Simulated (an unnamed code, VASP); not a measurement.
**One calculation of P, two programs**

The input INCAR:

```
SYSTEM = P
ALGO = Normal
EDIFF = 1E-6
EDIFFG = -0.01
ENCUT = 600
GGA = PE
IBRION = 2
ISIF = 3
ISMEAR = 0
LASPH = .TRUE.
LCHARG = .FALSE.
LREAL = .FALSE.
LWAVE = .FALSE.
NELM = 80
NSW = 100
PREC = Accurate
SIGMA = 0.1
```

KPOINTS

```
k-points
0
G
  15 15 10
  0 0 0
```

File POSCAR:

```
P
1.0
    3.9967083716      0.0000000000      0.0000000000
   -1.9983541858      3.4612509813      0.0000000000
    0.0000000000      0.0000000000      4.9202236708
P
4
Direct
    0.0000000000      0.0000000000      0.2500000000
    0.0000000000      0.0000000000      0.7500000000
    0.3333333333      0.6666666667      0.7500000000
    0.6666666667      0.3333333333      0.2500000000
```

Input for the unnamed code:

```yaml
crystal:
  lattice:
    - [3.9967083716, 0.0, 0.0]
    - [-1.9983541858, 3.4612509813, 0.0]
    - [0.0, 0.0, 4.9202236708]
  atoms:
    - { symbol: P, position: [0.0, 0.0, 0.25] }
    - { symbol: P, position: [0.0, 0.0, 0.75] }
    - { symbol: P, position: [0.3333333333, 0.6666666667, 0.75] }
    - { symbol: P, position: [0.6666666667, 0.3333333333, 0.25] }
basis:
  ecutwfc: 420
kpoints:
  mp_grid: { grid: [15, 15, 10] }
hamiltonian:
  xc: pbe
scf:
  occupations: { method: gaussian, width: 0.1 }
output:
  forces: true
  stress: true
  eigenvalues: true
relax:
  adjacent_minimum: "off"
  f_tol: 0.01
  max_steps: 80
  cell: { stress_tol: 0.05 }
```

Alike in both runs: task relaxation of cell and atoms; functional PBE; k mesh 15 × 15 × 10; occupations gaussian, width 0.1 eV; no spin polarisation.

|  | VASP | unnamed code |
| --- | --- | --- |
| version | VASP 6.6.1 | unnamed code |
| potentials or method | VASP PAW PBE potentials, release 64 (P) | scalar-relativistic, plane waves, PAW |
| plane-wave cutoff (eV) | 600 | 420 |
| valence electrons in the cell | 20 | 20 |

The unnamed code gave:

```
gap on the k mesh at the Fermi level, each at its own relaxed structure (eV)  : none
relaxed volume (Å³/atom)                                                      : 16.98
relaxed length of the cell vector where the two differ most in proportion (Å) : 3.994
```

Problem. Estimate VASP's values.

Solution. gap on the k mesh at the Fermi level, each at its own relaxed structure (eV): none; relaxed volume (Å³/atom): 16.93; relaxed length of the cell vector where the two differ most in proportion (Å): 3.989.

A gap of «none» marks a metal or a gap that the smearing closes.
